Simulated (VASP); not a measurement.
A run of VASP 6.6.1:

Contents of INCAR:

```
ALGO = Normal
EDIFF = 1E-7
ENCUT = 520
GGA = PE
ISIF = 2
ISMEAR = 0
IVDW = 12
LASPH = T
LCHARG = T
LELF = T
LREAL = F
LVHAR = T
LWAVE = F
NBANDS = 19
NELM = 80
PREC = Accurate
SIGMA = 0.02
```

The input KPOINTS:

```
k-points
0
Gamma
  12 12 6
```

Contents of POSCAR:

```
HClF2
1.0
    3.6178926752      0.0000000000      0.0000000000
   -1.8089463376      3.1331869649      0.0000000000
    0.0000000000      0.0000000000      6.0447502986
H Cl F
1 1 2
Direct
    0.0000000000      0.0000000000      0.5000000000
    0.0000000000      0.0000000000      0.0000000000
    0.0000000000      0.0000000000      0.3127983476
    0.0000000000      0.0000000000      0.6872016524
```

Potentials or basis: VASP PAW PBE potentials, release 64 (H, Cl, F).

Launch:

```bash
$ cat potpaw_PBE.64/H/POTCAR potpaw_PBE.64/Cl/POTCAR potpaw_PBE.64/F/POTCAR > POTCAR
$ mpirun -np 1 vasp_std > vasp.out
```

Hardware: 1 thread of Intel(R) Xeon(R) 6975P-C (Granite Rapids) (shared host).

Question: How long does it take, and how much memory?

Answer: It took 65 s on 1 thread of Intel(R) Xeon(R) 6975P-C (Granite Rapids) (shared host), peak memory 0.24 GiB. Counts: scf iterations 17, k points 76.
